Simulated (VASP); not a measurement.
# Zr (P6/mmm) in VASP: notebook

The runs below take Zr through single point, with r2SCAN+rVV10.

Everything below comes from runs of VASP 6.6.1. Logs are shortened: lines on timing, memory, paths and dates and some standing lists are left out, and cuts for length are marked.

### Step 1. The cell of the first run

The structure is hexagonal, space group P6/mmm (No. 191). The conventional cell has a = 5.033 Å, b = 5.033 Å, c = 3.132 Å, α = 90.00°, β = 90.00°, γ = 120.00°. Within 3.8 Å of Zr (site symmetry -6m2) lie 11 Zr at 2.91 to 3.30 Å. Zr (site symmetry 6/mmm) has 14 Zr at 3.13 to 3.30 Å within 4.1 Å.

This isn't the form of Zr at room conditions, which is hcp.

### Step 2. Single point, r2SCAN+rVV10

POSCAR reads:

```
Zr
1.0
    5.0328000000      0.0000000000      0.0000000000
   -2.5164000000      4.3585326500      0.0000000000
    0.0000000000      0.0000000000      3.1324000000
Zr
3
Direct
    0.6666666700      0.3333333300      0.5000000000
    0.3333333300      0.6666666700      0.5000000000
    0.0000000000      0.0000000000      0.0000000000
```

INCAR.step1 reads:

```
ALGO = Normal ; EDIFF = 1E-5
ENCUT = 550 ; GGA = PE
GGA_COMPAT = False ; ISMEAR = 0
LASPH = True ; LCHARG = False
LREAL = False ; LWAVE = True
NBANDS = 25 ; NELM = 120
PREC = Accurate ; SIGMA = 0.1
```

INCAR.step2 reads:

```
ALGO = Normal ; BPARAM = 11.95
CPARAM = 0.0093 ; EDIFF = 1E-6
ENCUT = 550 ; GGA_COMPAT = False
ISIF = 2 ; ISMEAR = 0
ISTART = 1 ; IVDW_NL = 2
LASPH = True ; LCHARG = True
LELF = True ; LMIXTAU = True
LREAL = False ; LUSE_VDW = True
LVHAR = True ; LWAVE = False
METAGGA = R2SCAN ; NBANDS = 25
NELM = 120 ; PREC = Accurate
SIGMA = 0.1
```

KPOINTS reads:

```
k-points
0
Gamma
  6 6 6
```

Potentials or basis: VASP PAW PBE potentials, release 64 (Zr_sv).

On the command line:

```bash
$ cat potpaw_PBE.64/Zr_sv/POTCAR > POTCAR
$ cp INCAR.step1 INCAR
$ mpirun -np 1 vasp_std > vasp.out
$ cp INCAR.step2 INCAR
$ mpirun -np 1 vasp_std > vasp.out
```

OUTCAR:

```text
BPARAM = 11.95
   EDIFF = 1E-6
   ENCUT = 550
   ISIF = 2
   ISMEAR = 0
   ISTART = 1
   IVDW_NL = 2
   LASPH = True
   LREAL = False
   METAGGA = R2SCAN
   NELM = 120
   PREC = Accurate

 ion  position               nearest neighbor table
   1  0.667  0.333  0.500-   2 2.91   2 2.91   2 2.91   3 3.30   3 3.30   3 3.30   3 3.30   3 3.30
                             3 3.30
   2  0.333  0.667  0.500-   1 2.91   1 2.91   1 2.91   3 3.30   3 3.30   3 3.30   3 3.30   3 3.30
                             3 3.30
   3  0.000  0.000  0.000-   1 3.30   2 3.30   1 3.30   2 3.30   2 3.30   2 3.30   1 3.30   1 3.30
                             1 3.30   1 3.30   2 3.30   2 3.30

  LATTYP: Found a hexagonal cell.
 ALAT       =     5.0328000000
 C/A-ratio  =     0.6223970752

  Lattice vectors:

 A1 = (   5.0328000000,   0.0000000000,   0.0000000000)
 A2 = (  -2.5164000000,   4.3585326500,   0.0000000000)
 A3 = (   0.0000000000,   0.0000000000,   3.1324000000)

Analysis of symmetry for initial positions (statically):
=====================================================================
 Subroutine PRICEL returns:
 Original cell was already a primitive cell.

 Routine SETGRP: Setting up the symmetry group for a
 hexagonal supercell.

 Subroutine GETGRP returns: Found 24 space group operations
 (whereof 24 operations were pure point group operations)
 out of a pool of 24 trial point group operations.

The static configuration has the point symmetry D_6h.

Analysis of symmetry for dynamics (positions and initial velocities):
=====================================================================
 Subroutine PRICEL returns:
 Original cell was already a primitive cell.

 Routine SETGRP: Setting up the symmetry group for a
 hexagonal supercell.

 Subroutine GETGRP returns: Found 24 space group operations
 (whereof 24 operations were pure point group operations)
 out of a pool of 24 trial point group operations.

The dynamic configuration has the point symmetry D_6h.

 Subroutine INISYM returns: Found 24 space group operations
 (whereof 24 operations are pure point group operations),
 and found     1 'primitive' translations

----------------------------------------------------------------------------------------

                                     Primitive cell

  volume of cell :      68.7111

  direct lattice vectors                    reciprocal lattice vectors
     5.032800000  0.000000000  0.000000000     0.198696551  0.114717507  0.000000000
    -2.516400000  4.358532650  0.000000000     0.000000000  0.229435014  0.000000000
     0.000000000  0.000000000  3.132400000     0.000000000  0.000000000  0.319244030

  length of vectors
     5.032800000  5.032799998  3.132400000     0.229435014  0.229435014  0.319244030

  position of ions in fractional coordinates (direct lattice)
     0.666666670  0.333333330  0.500000000
     0.333333330  0.666666670  0.500000000
     0.000000000  0.000000000  0.000000000

  ion indices of the primitive-cell ions
   primitive index   ion index
                 1           1
                 2           2
                 3           3

----------------------------------------------------------------------------------------

 KPOINTS: k-points

Automatic generation of k-mesh.
 Grid dimensions read from file:
 generate k-points for:    6    6    6

 Generating k-lattice:

  Cartesian coordinates                     Fractional coordinates (reciprocal lattice)
     0.033116092  0.019119585  0.000000000     0.166666667  0.000000000  0.000000000
     0.000000000  0.038239169  0.000000000     0.000000000  0.166666667  0.000000000
     0.000000000  0.000000000  0.053207338     0.000000000  0.000000000  0.166666667

  Length of vectors
     0.038239169  0.038239169  0.053207338

  Shift w.r.t. Gamma in fractional coordinates (k-lattice)
     0.000000000  0.000000000  0.000000000

 Subroutine IBZKPT returns following result:
 ===========================================

 Found     28 irreducible k-points:

 Following reciprocal coordinates:
            Coordinates               Weight
  0.000000  0.000000  0.000000      1.000000
  0.166667  0.000000  0.000000      6.000000
  0.333333  0.000000  0.000000      6.000000
  0.500000  0.000000  0.000000      3.000000
  0.166667  0.166667  0.000000      6.000000
  0.333333  0.166667  0.000000     12.000000
[... 16 lines left out ...]
  0.166667  0.000000  0.500000      6.000000
  0.333333  0.000000  0.500000      6.000000
 [... further k-points ...]
   k-points           NKPTS =     28   k-points in BZ     NKDIM =     28   number of bands    NBANDS=     25
   number of dos      NEDOS =    301   number of ions     NIONS =      3
   total plane-waves  NPLWV =  38400
   dimension x,y,z NGX =    40 NGY =   40 NGZ =   24
   dimension x,y,z NGXF=    80 NGYF=   80 NGZF=   48
   ions per type =               3
   NGX,Y,Z   is equivalent  to a cutoff of  13.21, 13.21, 12.74 a.u.
   NGXF,Y,Z  is equivalent  to a cutoff of  26.43, 26.43, 25.48 a.u.
 SYSTEM =  unknown system
   PREC   = accura    normal or accurate (medium, high low for compatibility)
   ISTART =      1    job   : 0-new  1-cont  2-samecut
   ICHARG =      0    charge: 1-file 2-atom 10-const
   ISPIN  =      1    spin polarized calculation?
   LNONCOLLINEAR =      F non collinear calculations
   LSORBIT =      F    spin-orbit coupling
   LASPH  =      T    aspherical Exc in radial PAW
   ENCUT  =  550.0 eV  40.42 Ry    6.36 a.u.   9.62  9.62  5.99*2*pi/ulx,y,z
   NELM   =    120;   NELMIN=  2; NELMDL=  0     # of ELM steps
   EDIFF  = 0.1E-05   stopping-criterion for ELM
   LREAL  =      F    real-space projection
   EDIFFG = 0.1E-04   stopping-criterion for IOM
   NSW    =      0    number of steps for IOM
   IBRION =     -1    ionic relax: 0-MD 1-quasi-New 2-CG
   NFREE  =      0    steps in history (QN), initial steepest desc. (CG)
   ISIF   =      2    stress and relaxation
   ISYM   =      2    0-nonsym 1-usesym 2-fastsym
   POTIM  = 0.5000    time-step for ionic-motion
   TEBEG  =    0.0;   TEEND  =   0.0 temperature during run
   PSTRESS=    0.0 pullay stress
   NELECT =      36.0000    total number of electrons
   NUPDOWN=      -1.0000    fix difference up-down
   EMIN   =  10.00;   EMAX   =-10.00  energy-range for DOS
   EFERMI =   0.00;   METHOD = LEGACY
   ISMEAR =     0;   SIGMA  =   0.10  broadening in eV -4-tet -1-fermi 0-gaus
   EFERMI_NEDOS =   21; number of points for ismear=-14 and -15
   IALGO  =     38    algorithm
   IMIX   =      4    mixing-type and parameters
     AMIX     =   0.40;   BMIX     =  1.00
     AMIX_MAG =   1.60;   BMIX_MAG =  1.00
  volume/ion in A,a.u.               =      22.90       154.56
  Fermi-wavevector in a.u.,A,eV,Ry     =   1.319775  2.494013 23.698714  1.741806
  Thomas-Fermi vector in A             =   2.449649
   LORBIT       =      0    0 simple, 1 ext, 2 COOP (PROOUT), +10 PAW based schemes
   METAGGA = R2SCAN    functional components
   LHFCALC =     F    Hartree Fock is set to
   AEXX    =    0.0000 exact exchange contribution
   IVDW_NL    =     2    kernel type
   BPARAM     =11.9500
   IVDW    =     0    specifies the selected vdW correction
   LEPSILON=     F    determine dielectric tensor
   LRPA    =     F    only Hartree local field effects (RPA)
 non-spin polarized calculation
 Gauss-broadening in eV      SIGMA  =   0.10
  energy-cutoff  :      550.00
  volume of cell :       68.71
 maximum number of plane-waves:      2051
 NGX is ok and might be reduce to    40

 number of electron      36.0000000 magnetization

 Free energy of the ion-electron system (eV)
  ---------------------------------------------------
  ext. energy  EPLUGINS =         0.00000000
  ---------------------------------------------------
  free energy    TOTEN  =       -67.64855780 eV

  energy without entropy =      -67.63412486  energy(sigma->0) =      -67.64134133

 E-fermi :   9.0695     XC(G=0): -12.0598

 val. band max:        9.0683342966   @ k =   0.3333   0.1667   0.3333
 cond. band min:       9.0954324092   @ k =   0.3333   0.1667   0.0000
 fundamental gap:      0.0270981127
 Fermi energy:         9.0695090763

 k-point     1 :       0.0000    0.0000    0.0000
  band No.  band energies     occupation
      1     -41.4648      2.00000
      2     -41.2073      2.00000
      3     -41.0065      2.00000
      4     -18.9482      2.00000
      5     -18.9482      2.00000
      6     -18.9115      2.00000
[... 17 lines left out ...]
     24      11.5457      0.00000
     25      11.6184      0.00000

 k-point     2 :       0.1667    0.0000    0.0000
  band No.  band energies     occupation
      1     -41.4589      2.00000
      2     -41.2004      2.00000
      3     -41.0201      2.00000
      4     -19.0997      2.00000
      5     -19.0481      2.00000
      6     -18.7506      2.00000
[... 17 lines left out ...]
     24      11.2209      0.00000
     25      12.3835      0.00000

 k-point     3 :       0.3333    0.0000    0.0000
  band No.  band energies     occupation
      1     -41.4475      2.00000
      2     -41.1786      2.00000
      3     -41.0546      2.00000
      4     -19.2187      2.00000
      5     -19.0072      2.00000
      6     -18.6228      2.00000
[... 17 lines left out ...]
     24      12.0560      0.00000
     25      12.8266      0.00000

 k-point     4 :       0.5000    0.0000    0.0000
  band No.  band energies     occupation
      1     -41.4422      2.00000
      2     -41.1583      2.00000
      3     -41.0809      2.00000
      4     -19.2616      2.00000
      5     -18.8588      2.00000
      6     -18.7672      2.00000
[... 17 lines left out ...]
     24      11.7856      0.00000
     25      13.0062      0.00000

 k-point     5 :       0.1667    0.1667    0.0000
  band No.  band energies     occupation
      1     -41.4503      2.00000
      2     -41.1852      2.00000
      3     -41.0448      2.00000
      4     -19.1417      2.00000
      5     -19.0954      2.00000
      6     -18.6703      2.00000
[... 17 lines left out ...]
     24      11.7793      0.00000
     25      13.0779      0.00000

 k-point     6 :       0.3333    0.1667    0.0000
  band No.  band energies     occupation
      1     -41.4425      2.00000
      2     -41.1565      2.00000
      3     -41.0824      2.00000
      4     -19.1880      2.00000
      5     -18.9879      2.00000
      6     -18.7716      2.00000
[... 17 lines left out ...]
     24      11.9917      0.00000
     25      12.6402      0.00000
[... 393 lines left out ...]
 k-point    21 :       0.3333    0.3333    0.3333
  band No.  band energies     occupation
      1     -41.3923      2.00000
      2     -41.0717      2.00000
      3     -41.0717      2.00000
      4     -19.1760      2.00000
      5     -18.9094      2.00000
      6     -18.9094      2.00000
[... 17 lines left out ...]
     24      12.4071      0.00000
     25      13.3757      0.00000

 k-point    22 :       0.0000    0.0000    0.5000
  band No.  band energies     occupation
      1     -41.3765      2.00000
      2     -41.1646      2.00000
      3     -40.9439      2.00000
      4     -19.0140      2.00000
      5     -18.9311      2.00000
      6     -18.8541      2.00000
[... 17 lines left out ...]
     24      13.6589      0.00000
     25      14.4223      0.00000

 k-point    23 :       0.1667    0.0000    0.5000
  band No.  band energies     occupation
      1     -41.3764      2.00000
      2     -41.1518      2.00000
      3     -40.9572      2.00000
      4     -19.0439      2.00000
      5     -18.9813      2.00000
      6     -18.8744      2.00000
[... 17 lines left out ...]
     24      13.5630      0.00000
     25      13.7219      0.00000

 k-point    24 :       0.3333    0.0000    0.5000
  band No.  band energies     occupation
      1     -41.3763      2.00000
      2     -41.1186      2.00000
      3     -40.9913      2.00000
      4     -19.1219      2.00000
      5     -19.0362      2.00000
      6     -18.9119      2.00000
[... 17 lines left out ...]
     24      13.2327      0.00000
     25      13.3634      0.00000

 [... further k-points ...]
[... 5 lines left out ...]
  --------------------------------------------------------------------------------------
  -------------------------------------------------------------------------------------
  Total       -0.1905128     -0.1905128      0.5638900      0.0000000     -0.0000000     -0.0000000
  in kB       -4.4422977     -4.4422977     13.1485470      0.0000000     -0.0000000     -0.0000000
  external PRESSURE =       1.4213172 kB  Pullay stress =       0.0000000 kB

 VOLUME and BASIS-vectors are now :
 -----------------------------------------------------------------------------
  energy-cutoff  :      550.00
  volume of cell :       68.71
      direct lattice vectors                 reciprocal lattice vectors
     5.032800000  0.000000000  0.000000000     0.198696551  0.114717507  0.000000000
    -2.516400000  4.358532650  0.000000000     0.000000000  0.229435014  0.000000000
     0.000000000  0.000000000  3.132400000     0.000000000  0.000000000  0.319244030

 POSITION                                       TOTAL-FORCE (eV/Angst)
 -----------------------------------------------------------------------------------
      2.51640      1.45284      1.56620         0.000000      0.000000      0.000000
     -0.00000      2.90569      1.56620        -0.000000      0.000000     -0.000000
      0.00000      0.00000      0.00000        -0.000000      0.000000      0.000000
 -----------------------------------------------------------------------------------
    total drift:                                0.000000     -0.000000      0.000000

  FREE ENERGIE OF THE ION-ELECTRON SYSTEM (eV)
  ---------------------------------------------------
  free  energy   TOTEN  =       -67.6485577988 eV

  energy  without entropy=      -67.6341248554  energy(sigma->0) =      -67.64134133
```

Run time: 5 min. Hardware: 1 thread of Oxide Virtual Turin-like, shared host; peak memory 0.33 GiB.

What came out:

```
Free energy            : -67.6486 eV
Pressure               : 0.1 GPa
Band gap on the k mesh : zero (bands 18 and 19 overlap by 0.32 eV)
```

Stress tensor (GPa, compression positive):
```
-0.44  0.00  0.00
 0.00 -0.44  0.00
 0.00  0.00  1.31
```

Caveat: the PAW data sets were made with another functional, which shifts forces and pressure a little.

### Step 3. Single point, r2SCAN+rVV10 (20.85 Å³/atom)

This run uses another cell than the first one, of 20.85 Å³/atom.

POSCAR reads:

```
Zr
1.0
    4.8631102151      0.0000000000      0.0000000000
   -2.4315551076      4.2115769876      0.0000000000
    0.0000000000      0.0000000000      3.0541335051
Zr
3
Direct
    0.6666666667      0.3333333333      0.5000000000
    0.3333333333      0.6666666667      0.5000000000
    0.0000000000      0.0000000000      0.0000000000
```

INCAR.step1 reads:

```
SYSTEM = Zr
PREC = Accurate ; ENCUT = 550
ISMEAR = 0 ; SIGMA = 0.1
LREAL = .False. ; LASPH = .True.
NELM = 120 ; NBANDS = 25
GGA = PE ; ALGO = Normal
EDIFF = 1E-5 ; LWAVE = .True.
LCHARG = .False. ; GGA_COMPAT = .False.
```

INCAR.step2 reads:

```
SYSTEM = Zr
PREC = Accurate ; ENCUT = 550
EDIFF = 1E-6 ; ISMEAR = 0
SIGMA = 0.1 ; LREAL = .False.
LASPH = .True. ; NELM = 120
ALGO = Normal ; ISIF = 2
LWAVE = .False. ; LCHARG = .False.
METAGGA = R2SCAN ; LMIXTAU = .True.
LUSE_VDW = .True. ; IVDW_NL = 2
BPARAM = 11.95 ; CPARAM = 0.0093
NBANDS = 25 ; ISTART = 1
GGA_COMPAT = .False.
```

KPOINTS reads:

```
Automatic mesh
0
Gamma
  12 12 14
  0 0 0
```

Potentials or basis: VASP PAW PBE potentials, release 64 (Zr_sv).

On the command line:

```bash
$ cat potpaw_PBE.64/Zr_sv/POTCAR > POTCAR
$ cp INCAR.step1 INCAR
$ mpirun -np 1 vasp_std > vasp.out
$ cp INCAR.step2 INCAR
$ mpirun -np 1 vasp_std > vasp.out
```

Run time: 28 min. Hardware: 1 thread of Oxide Virtual Turin-like, shared host; peak memory 0.45 GiB.

The run converged. Its results:

| Property | Result |
| --- | --- |
| Free energy | -67.4415 eV |
| Pressure | 11.2 GPa |
| Band gap on the k mesh | zero (bands 18 and 19 overlap by 0.77 eV) |

Levels at points of the mesh, in eV from the Fermi level:
| k point | band 14 | band 15 | band 16 | band 17 | band 18 | band 19 | band 20 | band 21 | band 22 | band 23 |
| --- | --- | --- | --- | --- | --- | --- | --- | --- | --- | --- |
| (0.00, 0.00, 0.00) | -2.86 | -0.58 | -0.58 | -0.51 | -0.51 | -0.08 | 1.10 | 1.94 | 1.94 | 2.54 |
| (0.50, 0.00, 0.00) | -3.31 | -3.28 | -0.80 | -0.69 | -0.56 | -0.04 | 0.90 | 1.21 | 1.98 | 2.73 |
| (0.00, 0.00, 0.50) | -3.08 | -2.33 | -2.33 | -2.21 | -1.46 | 1.35 | 1.35 | 2.07 | 2.07 | 5.06 |
| (0.50, 0.00, 0.50) | -2.63 | -2.39 | -1.87 | -1.01 | -0.60 | 0.31 | 1.07 | 1.60 | 1.80 | 3.42 |

Caveat: the cell stands under pressure; the PAW data sets were made with another functional, which shifts forces and pressure a little.

(Part 1 of 2 ends here.)

The gap in the log of VASP goes by the Fermi energy; the results here count the filled bands.